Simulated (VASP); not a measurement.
# PbI2 (P-3m1) in VASP: a series of runs

Runs on PbI2. Level: PBEsol. Tasks: single point.

All numbers are computed with VASP 6.6.1; they aren't measurements. Logs are shortened: lines on timing, memory, paths and dates and some standing lists are left out, and cuts for length are marked.

### 1 The cell of the first run

It takes space group P-3m1 (No. 164, trigonal). The conventional cell has a = 4.493 Å, b = 4.493 Å, c = 6.883 Å, α = 90.00°, β = 90.00°, γ = 120.00°. Within 4.2 Å of Pb (site symmetry -3m) lie 6 I at 3.17 Å. I (site symmetry 3m) has 3 Pb at 3.17 Å and 3 I at 4.15 Å within 4.2 Å.

### 2 Single point, PBEsol (volume scaled by 0.96)

Contents of INCAR:

```
SYSTEM = PbI2
PREC = Accurate
ENCUT = 500
EDIFF = 1E-6
ISMEAR = -1
SIGMA = 0.05
LREAL = .FALSE.
LASPH = .TRUE.
NELM = 120
ALGO = Normal
ISIF = 2
LWAVE = .FALSE.
LCHARG = .TRUE.
GGA = PS
LELF = .TRUE.
LVHAR = .TRUE.
NBANDS = 21
GGA_COMPAT = .FALSE.
```

Contents of KPOINTS:

```
Automatic mesh
0
G
  7 7 4
  0 0 0
```

Contents of POSCAR:

```
PbI2
1.0
    4.4934383994      0.0000000000      0.0000000000
   -2.2467191997      3.8914318042      0.0000000000
    0.0000000000      0.0000000000      6.8827046570
Pb I
1 2
Direct
    0.0000000000      0.0000000000      0.0000000000
    0.6666666667      0.3333333333      0.7350000000
    0.3333333333      0.6666666667      0.2650000000
```

Potentials or basis: VASP PAW PBE potentials, release 64 (Pb_d, I).

Run with:

```bash
> cat potpaw_PBE.64/Pb_d/POTCAR potpaw_PBE.64/I/POTCAR > POTCAR
> mpirun -np 1 vasp_std > vasp.out
```

OUTCAR:

```text
SYSTEM = PbI2
   PREC = Accurate
   ENCUT = 500
   EDIFF = 1E-6
   ISMEAR = -1
   LREAL = .FALSE.
   LASPH = .TRUE.
   NELM = 120
   ISIF = 2
   GGA = PS

 ion  position               nearest neighbor table
   1  0.000  0.000  0.000-   2 3.17   3 3.17   3 3.17   2 3.17   2 3.17   3 3.17
   2  0.667  0.333  0.735-   1 3.17   1 3.17   1 3.17
   3  0.333  0.667  0.265-   1 3.17   1 3.17   1 3.17

  LATTYP: Found a hexagonal cell.
 ALAT       =     4.4934383994
 C/A-ratio  =     1.5317233809

  Lattice vectors:

 A1 = (   4.4934383994,   0.0000000000,   0.0000000000)
 A2 = (  -2.2467191997,   3.8914318042,   0.0000000000)
 A3 = (   0.0000000000,   0.0000000000,   6.8827046570)

Analysis of symmetry for initial positions (statically):
=====================================================================
 Subroutine PRICEL returns:
 Original cell was already a primitive cell.

 Routine SETGRP: Setting up the symmetry group for a
 hexagonal supercell.

 Subroutine GETGRP returns: Found 12 space group operations
 (whereof 12 operations were pure point group operations)
 out of a pool of 24 trial point group operations.

The static configuration has the point symmetry D_3d.

Analysis of symmetry for dynamics (positions and initial velocities):
=====================================================================
 Subroutine PRICEL returns:
 Original cell was already a primitive cell.

 Routine SETGRP: Setting up the symmetry group for a
 hexagonal supercell.

 Subroutine GETGRP returns: Found 12 space group operations
 (whereof 12 operations were pure point group operations)
 out of a pool of 24 trial point group operations.

The dynamic configuration has the point symmetry D_3d.

 Subroutine INISYM returns: Found 12 space group operations
 (whereof 12 operations are pure point group operations),
 and found     1 'primitive' translations

----------------------------------------------------------------------------------------

                                     Primitive cell

  volume of cell :     120.3503

  direct lattice vectors                    reciprocal lattice vectors
     4.493438399  0.000000000  0.000000000     0.222546725  0.128487412  0.000000000
    -2.246719200  3.891431804  0.000000000     0.000000000  0.256974823  0.000000000
     0.000000000  0.000000000  6.882704657     0.000000000  0.000000000  0.145291720

  length of vectors
     4.493438399  4.493438399  6.882704657     0.256974823  0.256974823  0.145291720

  position of ions in fractional coordinates (direct lattice)
     0.000000000  0.000000000  0.000000000
     0.666666667  0.333333333  0.735000000
     0.333333333  0.666666667  0.265000000

  ion indices of the primitive-cell ions
   primitive index   ion index
                 1           1
                 2           2
                 3           3

----------------------------------------------------------------------------------------

 KPOINTS: Automatic mesh

Automatic generation of k-mesh.
 Grid dimensions read from file:
 generate k-points for:    7    7    4

 Generating k-lattice:

  Cartesian coordinates                     Fractional coordinates (reciprocal lattice)
     0.031792389  0.018355345  0.000000000     0.142857143  0.000000000  0.000000000
     0.000000000  0.036710689  0.000000000     0.000000000  0.142857143  0.000000000
     0.000000000  0.000000000  0.036322930     0.000000000  0.000000000  0.250000000

  Length of vectors
     0.036710689  0.036710689  0.036322930

  Shift w.r.t. Gamma in fractional coordinates (k-lattice)
     0.000000000  0.000000000  0.000000000

 Subroutine IBZKPT returns following result:
 ===========================================

 Found     28 irreducible k-points:

 Following reciprocal coordinates:
            Coordinates               Weight
  0.000000  0.000000  0.000000      1.000000
  0.142857  0.000000  0.000000      6.000000
  0.285714 -0.000000  0.000000      6.000000
  0.428571 -0.000000  0.000000      6.000000
  0.142857  0.142857  0.000000      6.000000
  0.285714  0.142857  0.000000     12.000000
[... 16 lines left out ...]
  0.285714 -0.000000  0.500000      6.000000
  0.428571 -0.000000  0.500000      6.000000
 [... further k-points ...]
   k-points           NKPTS =     28   k-points in BZ     NKDIM =     28   number of bands    NBANDS=     21
   number of dos      NEDOS =    301   number of ions     NIONS =      3
   total plane-waves  NPLWV =  64800
   dimension x,y,z NGX =    36 NGY =   36 NGZ =   50
   dimension x,y,z NGXF=    72 NGYF=   72 NGZF=  100
   ions per type =               1   2
   NGX,Y,Z   is equivalent  to a cutoff of  13.32, 13.32, 12.08 a.u.
   NGXF,Y,Z  is equivalent  to a cutoff of  26.64, 26.64, 24.15 a.u.
 SYSTEM =  PbI2
   PREC   = accura    normal or accurate (medium, high low for compatibility)
   ISTART =      0    job   : 0-new  1-cont  2-samecut
   ICHARG =      2    charge: 1-file 2-atom 10-const
   ISPIN  =      1    spin polarized calculation?
   LNONCOLLINEAR =      F non collinear calculations
   LSORBIT =      F    spin-orbit coupling
   LASPH  =      T    aspherical Exc in radial PAW
   ENCUT  =  500.0 eV  36.75 Ry    6.06 a.u.   8.19  8.19 12.55*2*pi/ulx,y,z
   NELM   =    120;   NELMIN=  2; NELMDL= -5     # of ELM steps
   EDIFF  = 0.1E-05   stopping-criterion for ELM
   LREAL  =      F    real-space projection
   EDIFFG = 0.1E-04   stopping-criterion for IOM
   NSW    =      0    number of steps for IOM
   IBRION =     -1    ionic relax: 0-MD 1-quasi-New 2-CG
   NFREE  =      0    steps in history (QN), initial steepest desc. (CG)
   ISIF   =      2    stress and relaxation
   ISYM   =      2    0-nonsym 1-usesym 2-fastsym
   POTIM  = 0.5000    time-step for ionic-motion
   TEBEG  =    0.0;   TEEND  =   0.0 temperature during run
   PSTRESS=    0.0 pullay stress
   NELECT =      28.0000    total number of electrons
   NUPDOWN=      -1.0000    fix difference up-down
   EMIN   =  10.00;   EMAX   =-10.00  energy-range for DOS
   EFERMI =   0.00;   METHOD = LEGACY
   ISMEAR =    -1;   SIGMA  =   0.05  broadening in eV -4-tet -1-fermi 0-gaus
   EFERMI_NEDOS =   21; number of points for ismear=-14 and -15
   IALGO  =     38    algorithm
   IMIX   =      4    mixing-type and parameters
     AMIX     =   0.40;   BMIX     =  1.00
     AMIX_MAG =   1.60;   BMIX_MAG =  1.00
  volume/ion in A,a.u.               =      40.12       270.72
  Fermi-wavevector in a.u.,A,eV,Ry     =   1.006882  1.902730 13.793729  1.013810
  Thomas-Fermi vector in A             =   2.139652
   LORBIT       =      0    0 simple, 1 ext, 2 COOP (PROOUT), +10 PAW based schemes
   GGA     = PS    functional components
   LHFCALC =     F    Hartree Fock is set to
   AEXX    =    0.0000 exact exchange contribution
   IVDW    =     0    specifies the selected vdW correction
   LEPSILON=     F    determine dielectric tensor
   LRPA    =     F    only Hartree local field effects (RPA)
 non-spin polarized calculation
  energy-cutoff  :      500.00
  volume of cell :      120.35
 maximum number of plane-waves:      3074
 NGX is ok and might be reduce to    36
   NGX = 17   NGY = 17   NGZ = 25

 number of electron      28.0000002 magnetization

 Free energy of the ion-electron system (eV)
  ---------------------------------------------------
  ext. energy  EPLUGINS =         0.00000000
  ---------------------------------------------------
  free energy    TOTEN  =        -9.31652685 eV

  energy without entropy =       -9.31652685  energy(sigma->0) =       -9.31652685

 E-fermi :   4.0309     XC(G=0):  -8.4951

 val. band max:        3.0124861558   @ k =   0.0000   0.0000   0.5000
 cond. band min:       5.0823413093   @ k =   0.0000   0.0000   0.5000
 fundamental gap:      2.0698551534
 Fermi energy:         4.0309094595

 k-point     1 :       0.0000    0.0000    0.0000
  band No.  band energies     occupation
      1     -13.0568      2.00000
      2     -13.0568      2.00000
      3     -13.0360      2.00000
      4     -13.0254      2.00000
      5     -13.0254      2.00000
      6      -9.5039      2.00000
[... 13 lines left out ...]
     20      10.7182      0.00000
     21      10.7894      0.00000

 k-point     2 :       0.1429    0.0000    0.0000
  band No.  band energies     occupation
      1     -13.0671      2.00000
      2     -13.0541      2.00000
      3     -13.0333      2.00000
      4     -13.0269      2.00000
      5     -13.0237      2.00000
      6      -9.4012      2.00000
[... 13 lines left out ...]
     20      10.2013      0.00000
     21      10.8319      0.00000

 k-point     3 :       0.2857   -0.0000    0.0000
  band No.  band energies     occupation
      1     -13.0911      2.00000
      2     -13.0505      2.00000
      3     -13.0333      2.00000
      4     -13.0230      2.00000
      5     -13.0176      2.00000
      6      -9.1296      2.00000
[... 13 lines left out ...]
     20      10.9703      0.00000
     21      11.3137      0.00000

 k-point     4 :       0.4286   -0.0000    0.0000
  band No.  band energies     occupation
      1     -13.1105      2.00000
      2     -13.0495      2.00000
      3     -13.0358      2.00000
      4     -13.0171      2.00000
      5     -13.0108      2.00000
      6      -8.8264      2.00000
[... 13 lines left out ...]
     20      11.7188      0.00000
     21      12.5249      0.00000

 k-point     5 :       0.1429    0.1429    0.0000
  band No.  band energies     occupation
      1     -13.0816      2.00000
      2     -13.0541      2.00000
      3     -13.0295      2.00000
      4     -13.0286      2.00000
      5     -13.0190      2.00000
      6      -9.2128      2.00000
[... 13 lines left out ...]
     20      10.8297      0.00000
     21      11.2234      0.00000
[... 382 lines left out ...]
     20      10.1699      0.00000
     21      10.8390      0.00000

 k-point    22 :       0.1429    0.0000    0.5000
  band No.  band energies     occupation
      1     -13.0673      2.00000
      2     -13.0542      2.00000
      3     -13.0332      2.00000
      4     -13.0269      2.00000
      5     -13.0238      2.00000
      6      -9.2258      2.00000
[... 13 lines left out ...]
     20      10.5109      0.00000
     21      10.7873      0.00000

 k-point    23 :       0.2857   -0.0000    0.5000
  band No.  band energies     occupation
      1     -13.0916      2.00000
      2     -13.0505      2.00000
      3     -13.0333      2.00000
      4     -13.0229      2.00000
      5     -13.0176      2.00000
      6      -8.9813      2.00000
[... 13 lines left out ...]
     20      10.6161      0.00000
     21      11.1388      0.00000

 k-point    24 :       0.4286   -0.0000    0.5000
  band No.  band energies     occupation
      1     -13.1110      2.00000
      2     -13.0495      2.00000
      3     -13.0358      2.00000
      4     -13.0170      2.00000
      5     -13.0108      2.00000
      6      -8.7298      2.00000
[... 13 lines left out ...]
     20      11.0935      0.00000
     21      11.5534      0.00000

 [... further k-points ...]

------------------------ aborting loop because EDIFF is reached ----------------------------------------

  FORCE on cell =-STRESS in cart. coord.  units (eV):
  Direction    XX          YY          ZZ          XY          YZ          ZX
  --------------------------------------------------------------------------------------
  -------------------------------------------------------------------------------------
  Total        0.9285783      0.9285783      1.0420815      0.0000000      0.0000000      0.0000000
  in kB       12.3618019     12.3618019     13.8728251      0.0000000      0.0000000      0.0000000
  external PRESSURE =      12.8654763 kB  Pullay stress =       0.0000000 kB

 VOLUME and BASIS-vectors are now :
 -----------------------------------------------------------------------------
  energy-cutoff  :      500.00
  volume of cell :      120.35
      direct lattice vectors                 reciprocal lattice vectors
     4.493438399  0.000000000  0.000000000     0.222546725  0.128487412  0.000000000
    -2.246719200  3.891431804  0.000000000     0.000000000  0.256974823  0.000000000
     0.000000000  0.000000000  6.882704657     0.000000000  0.000000000  0.145291720

 POSITION                                       TOTAL-FORCE (eV/Angst)
 -----------------------------------------------------------------------------------
      0.00000      0.00000      0.00000         0.000000      0.000000      0.000000
      2.24672      1.29714      5.05879         0.000000      0.000000     -0.226608
     -0.00000      2.59429      1.82392        -0.000000      0.000000      0.226608
 -----------------------------------------------------------------------------------
    total drift:                               -0.000000     -0.000000      0.000000

  FREE ENERGIE OF THE ION-ELECTRON SYSTEM (eV)
  ---------------------------------------------------
  free  energy   TOTEN  =        -9.3165268547 eV

  energy  without entropy=       -9.3165268546  energy(sigma->0) =       -9.31652685
```

It took 53 s on 1 thread of Intel Xeon Platinum 8488C (Sapphire Rapids), shared host; peak memory 0.26 GiB.

Results:

* Free energy: -9.3165 eV
* Pressure: 1.3 GPa
* Largest force: 0.227 eV/Å
* Band gap on the k mesh: 2.07 eV, direct

Forces in eV/Å, atoms in the order of the input:
```
Pb   0.000  0.000  0.000
I    0.000  0.000 -0.227
I    0.000  0.000  0.227
```

Caveat: the PAW data sets were made with another functional, which shifts forces and pressure a little; spin-orbit coupling is left out, which moves the levels of the heavy elements; this functional lacks dispersion, which binds the layers, so the pressure and a relaxed spacing across them are unreliable. A k mesh can miss the band edges.

### 3 Single point, PBEsol (volume scaled by 1.06)

Contents of INCAR:

```
ALGO = Normal ; EDIFF = 1E-6
ENCUT = 500 ; GGA = PS
GGA_COMPAT = F ; ISIF = 2
ISMEAR = -1 ; LASPH = T
LCHARG = T ; LELF = T
LREAL = F ; LVHAR = T
LWAVE = F ; NBANDS = 21
NELM = 120 ; PREC = Accurate
SIGMA = 0.05
```

Contents of KPOINTS:

```
k-points
0
Gamma
  7 7 4
```

Contents of POSCAR:

```
PbI2
1.0
    4.6443364061      0.0000000000      0.0000000000
   -2.3221682031      4.0221133114      0.0000000000
    0.0000000000      0.0000000000      7.1138386620
Pb I
1 2
Direct
    0.0000000000      0.0000000000      0.0000000000
    0.6666666667      0.3333333333      0.7350000000
    0.3333333333      0.6666666667      0.2650000000
```

Potentials or basis: VASP PAW PBE potentials, release 64 (Pb_d, I).

Run with:

```bash
> cat potpaw_PBE.64/Pb_d/POTCAR potpaw_PBE.64/I/POTCAR > POTCAR
> mpirun -np 1 vasp_std > vasp.out
```

Wall time 53 s (1 thread of Intel Xeon Platinum 8488C (Sapphire Rapids), shared host); peak memory 0.27 GiB.

It converged, with:

| Property | Result |
| --- | --- |
| Free energy | -9.3060 eV |
| Pressure | -1.4 GPa |
| Largest force | 0.257 eV/Å |
| Band gap on the k mesh | 2.16 eV, direct |

Forces on the atoms (eV/Å):
```
Pb   0.000  0.000  0.000
I    0.000  0.000  0.257
I    0.000  0.000 -0.257
```

Stress tensor (GPa, compression positive):
```
-1.40  0.00  0.00
 0.00 -1.40  0.00
 0.00  0.00 -1.26
```

Levels at points of the mesh, in eV from the valence-band top:
```tsv
k point	band 11	band 12	band 13	band 14	band 15	band 16	band 17	band 18
(0.00, 0.00, 0.00)	-0.86	-0.78	-0.78	-0.59	2.43	3.30	3.30	6.16
(0.00, 0.00, 0.50)	-0.98	-0.62	-0.62	0.00	2.16	3.14	3.14	6.41
```

Caveat: the PAW data sets were made with another functional, which shifts forces and pressure a little; spin-orbit coupling is left out, which moves the levels of the heavy elements; this functional lacks dispersion, which binds the layers, so the pressure and a relaxed spacing across them are unreliable. A k mesh can miss the band edges.
